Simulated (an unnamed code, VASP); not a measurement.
# Two plane-wave programs on CuF3

```
CELL_PARAMETERS angstrom
3.76477 0.00000 0.00000
0.00000 3.76477 0.00000
0.00000 0.00000 3.76477
ATOMIC_POSITIONS crystal
Cu 0.00000 0.00000 0.00000
F 0.50000 0.00000 0.00000
F 0.00000 0.00000 0.50000
F 0.00000 0.50000 0.00000
```

Alike in both runs: task single point; functional PBE; k mesh 5 × 5 × 5; occupations gaussian, width 0.05 eV; collinear spin; Hubbard terms Cu d U = 8.0 eV, J = 0.5 eV.

|  | VASP | unnamed code |
| --- | --- | --- |
| version | VASP 6.6.1 | unnamed code |
| potentials or method | VASP PAW PBE potentials, release 64 (Cu_sv_GW, F) | scalar-relativistic, plane waves, PAW |
| plane-wave cutoff (eV) | 820 | 420 |
| valence electrons in the cell | 40 | 40 |

|  | VASP | unnamed code | unnamed code less VASP |
| --- | --- | --- | --- |
| pressure (GPa) | 1.6 | 6.6 | +4.98 |
| net moment per atom (μB) | 0.50 | 0.50 | 0.000 |
| size of the moment on the site where the two differ most (μB) | 1.45 | 1.19 | -0.256 |

Site moments also hang on the region over which each program counts them. The programs project onto different local orbitals, so the same U acts differently, and such runs can settle in different states. The unnamed code's warnings: filled band counts differ across k points.

How long it took:

|  | VASP | unnamed code |
| --- | --- | --- |
| wall time | not given | 1.2 s |
| run on | 1 core | 2 threads |
| processor | Intel Xeon Platinum 8259CL (Skylake/Cascade Lake) | AMD EPYC 9R45 (Zen 5) |
| launch command | `mpirun -np 1 vasp_std > vasp.out` | `dft run input.yaml --threads 2 --pin off --max-ram 3072MiB --backend cpu --events-out ev --progress --plain --runs-dir out` |

Each time is that of a single run on a host shared with other jobs, which can slow it. A run may also have computed things that aren't shown. The unnamed code was a development build. These times show the scale of the cost.
